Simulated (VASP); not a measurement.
# TiH4 (Cmmm) in VASP: notebook

TiH4 is run at these levels: PBE; tasks: single point, relaxation of cell and atoms.

Program: VASP 6.6.1. These are calculated values, not measurements. Logs are shortened: lines on timing, memory, paths and dates and some standing lists are left out, and cuts for length are marked.

## 1. The cell of the first run

It takes space group Cmmm (No. 65, orthorhombic). Conventional cell: a = 5.452 Å, b = 6.538 Å, c = 2.484 Å, α = 90.00°, β = 90.00°, γ = 90.00°. Within 2.0 Å of Ti (site symmetry mmm) lie 6 H at 1.52 to 1.71 Å. Within 2.0 Å of H (site symmetry m2m) lie 1 Ti at 1.52 Å. Within 2.5 Å of H (site symmetry 2mm) lie 2 Ti at 1.71 Å and 7 H at 2.29 to 2.48 Å.

The cell was generated, and may not be a known phase.

## 2. Single point, PBE

File INCAR:

```
SYSTEM = TiH4
PREC = Accurate
ENCUT = 520
EDIFF = 1E-6
ISMEAR = 0
SIGMA = 0.1
LREAL = .False.
LASPH = .True.
NELM = 100
ALGO = Normal
ISIF = 2
LWAVE = .False.
LCHARG = .False.
GGA = PE
NBANDS = 16
```

File KPOINTS:

```
Automatic mesh
0
Gamma
  4 4 8
  0 0 0
```

File POSCAR:

```
TiH4
1.0
    2.7260085000     -3.2691492900      0.0000000000
    2.7260085000      3.2691492900      0.0000000000
    0.0000000000      0.0000000000      2.4840263200
Ti H
1 4
Direct
    0.5000000000      0.5000000000      0.5000000000
    0.7327440800      0.2672559200      0.5000000000
    0.2835574700      0.2835574700      0.0000000000
    0.7164425300      0.7164425300      0.0000000000
    0.2672559200      0.7327440800      0.5000000000
```

Potentials or basis: VASP PAW PBE potentials, release 64 (Ti_sv, H).

Run with:

```console
$ cat potpaw_PBE.64/Ti_sv/POTCAR potpaw_PBE.64/H/POTCAR > POTCAR
$ mpirun -np 1 vasp_std > vasp.out
```

OUTCAR:

```text
SYSTEM = TiH4
   PREC = Accurate
   ENCUT = 520
   EDIFF = 1E-6
   ISMEAR = 0
   LREAL = .False.
   LASPH = .True.
   NELM = 100
   ISIF = 2
   GGA = PE

 ion  position               nearest neighbor table
   1  0.500  0.500  0.500-   2 1.52   5 1.52   4 1.71   3 1.71   3 1.71   4 1.71
   2  0.733  0.267  0.500-   1 1.52
   3  0.284  0.284  0.000-   1 1.71   1 1.71
   4  0.716  0.716  0.000-   1 1.71   1 1.71
   5  0.267  0.733  0.500-   1 1.52

  LATTYP: Found a base centered orthorhombic cell.
 ALAT       =     5.4520170000
 B/A-ratio  =     1.1992439825
 C/A-ratio  =     0.4556160261

  Lattice vectors:

 A1 = (   2.7260085000,  -3.2691492900,   0.0000000000)
 A2 = (   2.7260085000,   3.2691492900,   0.0000000000)
 A3 = (   0.0000000000,   0.0000000000,   2.4840263200)

Analysis of symmetry for initial positions (statically):
=====================================================================
 Subroutine PRICEL returns:
 Original cell was already a primitive cell.

 Routine SETGRP: Setting up the symmetry group for a
 base centered orthorhombic supercell.

 Subroutine GETGRP returns: Found  8 space group operations
 (whereof  8 operations were pure point group operations)
 out of a pool of  8 trial point group operations.

The static configuration has the point symmetry D_2h.

Analysis of symmetry for dynamics (positions and initial velocities):
=====================================================================
 Subroutine PRICEL returns:
 Original cell was already a primitive cell.

 Routine SETGRP: Setting up the symmetry group for a
 base centered orthorhombic supercell.

 Subroutine GETGRP returns: Found  8 space group operations
 (whereof  8 operations were pure point group operations)
 out of a pool of  8 trial point group operations.

The dynamic configuration has the point symmetry D_2h.

 Subroutine INISYM returns: Found  8 space group operations
 (whereof  8 operations are pure point group operations),
 and found     1 'primitive' translations

----------------------------------------------------------------------------------------

                                     Primitive cell

  volume of cell :      44.2739

  direct lattice vectors                    reciprocal lattice vectors
     2.726008500 -3.269149290  0.000000000     0.183418357 -0.152944988  0.000000000
     2.726008500  3.269149290  0.000000000     0.183418357  0.152944988  0.000000000
     0.000000000  0.000000000  2.484026320     0.000000000  0.000000000  0.402572224

  length of vectors
     4.256578370  4.256578370  2.484026320     0.238818892  0.238818892  0.402572224

  position of ions in fractional coordinates (direct lattice)
     0.500000000  0.500000000  0.500000000
     0.732744080  0.267255920  0.500000000
     0.283557470  0.283557470  0.000000000
     0.716442530  0.716442530  0.000000000
     0.267255920  0.732744080  0.500000000

  ion indices of the primitive-cell ions
   primitive index   ion index
                 1           1
                 2           2
                 3           3
                 4           4
                 5           5

----------------------------------------------------------------------------------------

 KPOINTS: Automatic mesh

Automatic generation of k-mesh.
 Grid dimensions read from file:
 generate k-points for:    4    4    8

 Generating k-lattice:

  Cartesian coordinates                     Fractional coordinates (reciprocal lattice)
     0.045854589 -0.038236247  0.000000000     0.250000000  0.000000000  0.000000000
     0.045854589  0.038236247  0.000000000     0.000000000  0.250000000  0.000000000
     0.000000000  0.000000000  0.050321528     0.000000000  0.000000000  0.125000000

  Length of vectors
     0.059704723  0.059704723  0.050321528

  Shift w.r.t. Gamma in fractional coordinates (k-lattice)
     0.000000000  0.000000000  0.000000000

 Subroutine IBZKPT returns following result:
 ===========================================

 Found     35 irreducible k-points:

 Following reciprocal coordinates:
            Coordinates               Weight
  0.000000  0.000000  0.000000      1.000000
  0.250000 -0.000000  0.000000      4.000000
  0.500000 -0.000000  0.000000      2.000000
  0.250000  0.250000  0.000000      2.000000
  0.500000  0.250000  0.000000      4.000000
 -0.250000  0.250000  0.000000      2.000000
[... 16 lines left out ...]
  0.250000 -0.000000  0.375000      8.000000
  0.500000 -0.000000  0.375000      4.000000
 [... further k-points ...]
   k-points           NKPTS =     35   k-points in BZ     NKDIM =     35   number of bands    NBANDS=     16
   number of dos      NEDOS =    301   number of ions     NIONS =      5
   total plane-waves  NPLWV =  18432
   dimension x,y,z NGX =    32 NGY =   32 NGZ =   18
   dimension x,y,z NGXF=    64 NGYF=   64 NGZF=   36
   ions per type =               1   4
   NGX,Y,Z   is equivalent  to a cutoff of  12.50, 12.50, 12.05 a.u.
   NGXF,Y,Z  is equivalent  to a cutoff of  25.00, 25.00, 24.09 a.u.
 SYSTEM =  TiH4
   PREC   = accura    normal or accurate (medium, high low for compatibility)
   ISTART =      0    job   : 0-new  1-cont  2-samecut
   ICHARG =      2    charge: 1-file 2-atom 10-const
   ISPIN  =      1    spin polarized calculation?
   LNONCOLLINEAR =      F non collinear calculations
   LSORBIT =      F    spin-orbit coupling
   LASPH  =      T    aspherical Exc in radial PAW
   ENCUT  =  520.0 eV  38.22 Ry    6.18 a.u.   7.91  7.91  4.62*2*pi/ulx,y,z
   NELM   =    100;   NELMIN=  2; NELMDL= -5     # of ELM steps
   EDIFF  = 0.1E-05   stopping-criterion for ELM
   LREAL  =      F    real-space projection
   EDIFFG = 0.1E-04   stopping-criterion for IOM
   NSW    =      0    number of steps for IOM
   IBRION =     -1    ionic relax: 0-MD 1-quasi-New 2-CG
   NFREE  =      0    steps in history (QN), initial steepest desc. (CG)
   ISIF   =      2    stress and relaxation
   ISYM   =      2    0-nonsym 1-usesym 2-fastsym
   POTIM  = 0.5000    time-step for ionic-motion
   TEBEG  =    0.0;   TEEND  =   0.0 temperature during run
   PSTRESS=    0.0 pullay stress
   NELECT =      16.0000    total number of electrons
   NUPDOWN=      -1.0000    fix difference up-down
   EMIN   =  10.00;   EMAX   =-10.00  energy-range for DOS
   EFERMI =   0.00;   METHOD = LEGACY
   ISMEAR =     0;   SIGMA  =   0.10  broadening in eV -4-tet -1-fermi 0-gaus
   EFERMI_NEDOS =   21; number of points for ismear=-14 and -15
   IALGO  =     38    algorithm
   IMIX   =      4    mixing-type and parameters
     AMIX     =   0.40;   BMIX     =  1.00
     AMIX_MAG =   1.60;   BMIX_MAG =  1.00
  volume/ion in A,a.u.               =       8.85        59.76
  Fermi-wavevector in a.u.,A,eV,Ry     =   1.166090  2.203591 18.500741  1.359766
  Thomas-Fermi vector in A             =   2.302608
   LORBIT       =      0    0 simple, 1 ext, 2 COOP (PROOUT), +10 PAW based schemes
   GGA     = PE    functional components
   LHFCALC =     F    Hartree Fock is set to
   AEXX    =    0.0000 exact exchange contribution
   IVDW    =     0    specifies the selected vdW correction
   LEPSILON=     F    determine dielectric tensor
   LRPA    =     F    only Hartree local field effects (RPA)
 non-spin polarized calculation
 Gauss-broadening in eV      SIGMA  =   0.10
  energy-cutoff  :      520.00
  volume of cell :       44.27
 maximum number of plane-waves:      1204
   NGX = 15   NGY = 15   NGZ =  9

 number of electron      15.9999998 magnetization

 Free energy of the ion-electron system (eV)
  ---------------------------------------------------
  ext. energy  EPLUGINS =         0.00000000
  ---------------------------------------------------
  free energy    TOTEN  =       -17.33846542 eV

  energy without entropy =      -17.33050960  energy(sigma->0) =      -17.33448751

 E-fermi :   0.6563     XC(G=0):  -8.7324

 val. band max:        0.6552294330   @ k =   0.5000  -0.0000   0.0000
 cond. band min:       0.6654737981   @ k =   0.0000   0.0000   0.5000
 fundamental gap:      0.0102443651
 Fermi energy:         0.6562861772

 k-point     1 :       0.0000    0.0000    0.0000
  band No.  band energies     occupation
      1     -55.8548      2.00000
      2     -32.3079      2.00000
      3     -32.0492      2.00000
      4     -31.2877      2.00000
      5      -6.0189      2.00000
      6      -2.8407      2.00000
[... 8 lines left out ...]
     15      10.1985      0.00000
     16      11.4750      0.00000

 k-point     2 :       0.2500   -0.0000    0.0000
  band No.  band energies     occupation
      1     -55.8547      2.00000
      2     -32.3090      2.00000
      3     -32.0512      2.00000
      4     -31.2877      2.00000
      5      -5.5914      2.00000
      6      -3.0119      2.00000
[... 8 lines left out ...]
     15      10.7504      0.00000
     16      12.5638      0.00000

 k-point     3 :       0.5000   -0.0000    0.0000
  band No.  band energies     occupation
      1     -55.8546      2.00000
      2     -32.3102      2.00000
      3     -32.0531      2.00000
      4     -31.2876      2.00000
      5      -4.9060      2.00000
      6      -3.1082      2.00000
[... 8 lines left out ...]
     15      11.9258      0.00000
     16      12.4881      0.00000

 k-point     4 :       0.2500    0.2500    0.0000
  band No.  band energies     occupation
      1     -55.8546      2.00000
      2     -32.3101      2.00000
      3     -32.0532      2.00000
      4     -31.2876      2.00000
      5      -5.0718      2.00000
      6      -3.3900      2.00000
[... 8 lines left out ...]
     15      12.3647      0.00000
     16      12.4969      0.00000
[... 324 lines left out ...]
 k-point    22 :       0.0000    0.0000    0.3750
  band No.  band energies     occupation
      1     -55.6612      2.00000
      2     -32.4881      2.00000
      3     -32.1177      2.00000
      4     -31.9055      2.00000
      5      -3.1895      2.00000
      6      -3.1293      2.00000
[... 8 lines left out ...]
     15      11.5137      0.00000
     16      12.2254      0.00000

 k-point    23 :       0.2500   -0.0000    0.3750
  band No.  band energies     occupation
      1     -55.6611      2.00000
      2     -32.4878      2.00000
      3     -32.1184      2.00000
      4     -31.9070      2.00000
      5      -3.3839      2.00000
      6      -2.6949      2.00000
[... 8 lines left out ...]
     15      11.9559      0.00000
     16      12.6192      0.00000

 k-point    24 :       0.5000   -0.0000    0.3750
  band No.  band energies     occupation
      1     -55.6610      2.00000
      2     -32.4875      2.00000
      3     -32.1192      2.00000
      4     -31.9085      2.00000
      5      -3.4462      2.00000
      6      -2.3644      2.00000
[... 8 lines left out ...]
     15      11.3288      0.00000
     16      13.0252      0.00000

 [... further k-points ...]

------------------------ aborting loop because EDIFF is reached ----------------------------------------

  FORCE on cell =-STRESS in cart. coord.  units (eV):
  Direction    XX          YY          ZZ          XY          YZ          ZX
  --------------------------------------------------------------------------------------
  -------------------------------------------------------------------------------------
  Total        2.8637311     11.3390592      8.4393175      0.0000000      0.0000000      0.0000000
  in kB      103.6321891    410.3358462    305.4005115      0.0000000      0.0000000      0.0000000
  external PRESSURE =     273.1228489 kB  Pullay stress =       0.0000000 kB

 VOLUME and BASIS-vectors are now :
 -----------------------------------------------------------------------------
  energy-cutoff  :      520.00
  volume of cell :       44.27
      direct lattice vectors                 reciprocal lattice vectors
     2.726008500 -3.269149290  0.000000000     0.183418357 -0.152944988  0.000000000
     2.726008500  3.269149290  0.000000000     0.183418357  0.152944988  0.000000000
     0.000000000  0.000000000  2.484026320     0.000000000  0.000000000  0.402572224

 POSITION                                       TOTAL-FORCE (eV/Angst)
 -----------------------------------------------------------------------------------
      2.72601      0.00000      1.24201         0.000000      0.000000     -0.000000
      2.72601     -1.52175      1.24201         0.000000     -3.706118      0.000000
      1.54596      0.00000      0.00000        -1.230642      0.000000      0.000000
      3.90606      0.00000      0.00000         1.230642      0.000000     -0.000000
      2.72601      1.52175      1.24201         0.000000      3.706118     -0.000000
 -----------------------------------------------------------------------------------
    total drift:                               -0.000000     -0.000000     -0.000000

  FREE ENERGIE OF THE ION-ELECTRON SYSTEM (eV)
  ---------------------------------------------------
  free  energy   TOTEN  =       -17.3384654233 eV

  energy  without entropy=      -17.3305095989  energy(sigma->0) =      -17.33448751
```

Wall time 8.4 s (1 thread of Intel Xeon 6975P-C (Granite Rapids), shared host); peak memory 0.16 GiB.

What came out:

```
Free energy            : -17.3385 eV
Pressure               : 27.3 GPa
Largest force          : 3.706 eV/Å
Band gap on the k mesh : zero (bands 8 and 9 overlap by 0.15 eV)
```

Forces in eV/Å, atoms in the order of the input:
```
Ti   0.000  0.000  0.000
H    0.000 -3.706  0.000
H   -1.231  0.000  0.000
H    1.231  0.000  0.000
H    0.000  3.706  0.000
```

Stress tensor (GPa, compression positive):
```
10.36  0.00  0.00
 0.00 41.03  0.00
 0.00  0.00 30.54
```

Caveat: the k points lie up to 0.38 Å⁻¹ apart; forces of over 1 eV/Å act on the atoms, so gaps and moduli don't describe the material at rest.

## 3. Relaxation of cell and atoms, PBE

File INCAR:

```
  ALGO = Normal
  EDIFF = 1E-6
  EDIFFG = -0.04
  ENCUT = 600
  GGA = PE
  IBRION = 2
  ISIF = 3
  ISMEAR = 0
  LASPH = T
  LCHARG = F
  LREAL = F
  LWAVE = F
  NELM = 60
  NSW = 90
  PREC = Accurate
  SIGMA = 0.1
```

File KPOINTS:

```
k-points
0
Gamma
  4 4 8
```

POSCAR is that of step 2.

Potentials or basis: VASP PAW PBE potentials, release 64 (Ti_sv, H).

Run with:

```console
$ cat potpaw_PBE.64/Ti_sv/POTCAR potpaw_PBE.64/H/POTCAR > POTCAR
$ mpirun -np 1 vasp_std > vasp.out
```

Run time: 2.3 min. Hardware: 1 thread of Intel Xeon 6975P-C (Granite Rapids), shared host; peak memory 0.18 GiB.

It converged, with:

```yaml
Free_energy: -21.2439 eV
Relaxed_volume: 6.77 Å³/atom
Relaxed_cell: a = 3.257 Å, b = 3.257 Å, c = 3.785 Å, α = 90.00°, β = 90.00°, γ = 122.55°
Space_group_after_relaxing_to_0.1_Å: Cmmm (No. 65)
Energy_gained_by_relaxing: 780.8 meV/atom
Ionic_steps: 24
Pressure_after_relaxing: 0.3 GPa
Largest_force_after_relaxing: 0.029 eV/Å
Band_gap_on_the_k_mesh: zero (bands 8 and 9 overlap by 1.08 eV)
```

Forces in eV/Å, atoms in the order of the input:
```
Ti   0.000  0.000  0.000
H    0.000  0.029  0.000
H   -0.010  0.000  0.000
H    0.010  0.000  0.000
H    0.000 -0.029  0.000
```

Stress tensor (GPa, compression positive):
```
 0.80  0.00  0.00
 0.00 -0.09  0.00
 0.00  0.00  0.26
```

The path:
```tsv
step	energy change (eV)	largest force (eV/Å)	pressure (GPa)	volume (Å³)
1	0.0000	3.7041	27.43	44.27
2	-1.3151	0.4966	-1.60	54.63
3	-1.3371	0.2029	0.94	53.15
4	-1.4446	0.3148	-0.72	53.99
5	-1.5458	0.6543	-4.47	56.16
6	-1.5512	0.6066	-3.82	55.72
7	-1.6324	0.5402	-4.19	55.15
8	-1.8306	0.8029	-5.57	53.20
9	-2.1068	1.4710	-9.06	48.33
10	-2.2626	1.4644	-9.82	46.89
11	-2.7903	1.4230	-11.05	42.56
12	-3.8038	0.5180	-0.80	33.91
13	-3.5636	1.4460	13.43	31.21
14	-3.8103	0.4174	0.72	33.51
15	-3.8074	0.3332	1.94	33.21
16	-3.8330	0.1472	2.53	33.07
17	-3.8384	0.0319	3.05	32.95
18	-3.8689	0.1598	0.98	33.43
19	-3.8812	0.4067	-1.77	34.15
20	-3.8819	0.3655	-1.30	34.01
21	-3.8967	0.1738	-0.74	33.97
22	-3.9015	0.1102	-0.12	33.93
23	-3.9035	0.0466	0.05	33.90
24	-3.9041	0.0287	0.32	33.85
```

Final structure:
```
CELL_PARAMETERS angstrom
1.56555 -2.85655 0.00000
1.56555 2.85655 0.00000
0.00000 0.00000 3.78474
ATOMIC_POSITIONS crystal
Ti 0.50000 0.50000 0.50000
H 0.82981 0.17019 0.50000
H 0.35439 0.35439 0.00000
H 0.64561 0.64561 0.00000
H 0.17019 0.82981 0.50000
```

Levels at points of the mesh, in eV from the Fermi level:
```csv
k point,band 4,band 5,band 6,band 7,band 8,band 9,band 10,band 11,band 12
"(0.00, 0.00, 0.00)",-33.31,-11.26,-7.85,-0.36,0.05,1.50,1.58,1.74,3.72
"(0.50, 0.00, 0.00)",-33.49,-9.05,-5.81,-5.63,-0.33,1.19,2.00,2.12,3.06
"(0.50, 0.50, 0.00)",-33.35,-9.58,-5.86,-5.25,-0.24,1.33,1.96,2.77,4.86
"(0.00, 0.00, 0.50)",-33.31,-9.41,-9.06,-0.29,0.12,0.63,0.71,1.13,1.87
"(0.50, 0.00, 0.50)",-33.49,-7.75,-5.79,-4.83,-3.15,0.52,1.01,2.07,4.88
"(0.50, 0.50, 0.50)",-33.35,-8.30,-5.39,-5.35,-2.00,0.15,0.93,1.98,4.45
```

Caveat: the k points lie up to 0.57 Å⁻¹ apart in the final cell, too coarse for converged energies and pressures of a metal; the volume moved by over 15 % at a fixed basis, so the end points are rough.

The gap in the log of VASP goes by the Fermi energy; the results here count the filled bands.